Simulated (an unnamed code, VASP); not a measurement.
SiB4Mo: VASP beside the unnamed code

```
Si B Mo
1.0
     3.12436    0.00000    0.00000
     0.00000    3.12436    0.00000
     0.00000    0.00000    5.31256
Si B Mo
1 4 1
Direct
  0.50000 0.50000 0.50000
  0.00000 0.00000 0.60533
  0.50000 0.50000 0.10567
  0.50000 0.50000 0.89433
  0.00000 0.00000 0.39467
  0.00000 0.00000 0.00000
```

Change from the starting cell: species swapped into the DyErC4 type (P4/mmm, No. 123).

Alike in both runs: task relaxation of cell and atoms; functional PBE; k mesh 6 × 6 × 4; occupations gaussian, width 0.1 eV; no spin polarisation.

```csv
,VASP,unnamed code
version,VASP 6.6.1,unnamed code
potentials or method,"VASP PAW PBE potentials, release 64 (Si, B, Mo_sv)","scalar-relativistic, plane waves, PAW"
plane-wave cutoff (eV),600,420
valence electrons in the cell,30,30
```

The unnamed code gave:

- gap on the k mesh at the Fermi level, each at its own relaxed structure (eV): none
- relaxed volume (Å³/atom): 9.28
- relaxed length of the cell vector where the two differ most in proportion (Å): 6.035

Q: Estimate VASP's values.

A: gap on the k mesh at the Fermi level, each at its own relaxed structure (eV): none; relaxed volume (Å³/atom): 9.29; relaxed length of the cell vector where the two differ most in proportion (Å): 6.036.

A gap of «none» marks a metal or a gap that the smearing closes.

How long it took:

- unnamed code: 29 s of wall time on 1 thread of an Arm Neoverse V1, started by `dft run input.yaml --threads 1 --pin off --max-ram 2560MiB --backend cpu --events-out ev --progress --plain --runs-dir out`.

Each time is that of a single run on a shared host, so it is rough. The unnamed code's time covers its whole relaxation, of 11 steps. The unnamed code was a development build. These times show the scale of the cost.
